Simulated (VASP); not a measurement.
Here is a VASP 6.6.1 calculation.

Contents of INCAR:

```
  PREC = Accurate
  ENCUT = 520
  EDIFF = 1E-6
  ISMEAR = 0
  SIGMA = 0.05
  LREAL = False
  LASPH = True
  NELM = 100
  ALGO = Normal
  ISIF = 2
  LWAVE = False
  LCHARG = True
  GGA = PE
  LELF = True
  LVHAR = True
  NBANDS = 15
```

The input KPOINTS:

```
Automatic mesh
0
Gamma
  6 6 4
```

The input POSCAR:

```
AcSb
1.0
    4.6012974776      0.0000000000      0.0000000000
   -2.3006487387      3.9848405059      0.0000000000
    0.0000000000      0.0000000000      4.4906383708
Ac Sb
1 1
Direct
    0.0000000000      0.0000000000      0.0000000000
    0.6666666667      0.3333333333      0.5000000000
```

Potentials or basis: VASP PAW PBE potentials, release 64 (Ac, Sb).

Run with:

```bash
$ cat potpaw_PBE.64/Ac/POTCAR potpaw_PBE.64/Sb/POTCAR > POTCAR
$ mpirun -np 1 vasp_std > vasp.out
```

(1) What does it give for the band gap on the k mesh?

(2) What does it give for the pressure?

Results:

(1) 0.17 eV (least direct gap 0.24 eV).

(2) -2.0 GPa.

Caveat: spin-orbit coupling is left out, which moves the levels of the heavy elements.

Timing: the PBE single point behind this (2 atoms in its input) took 14 s of wall time on one MPI rank of Intel Xeon 6975P-C (Granite Rapids). The host was shared with other jobs, which can slow a run.
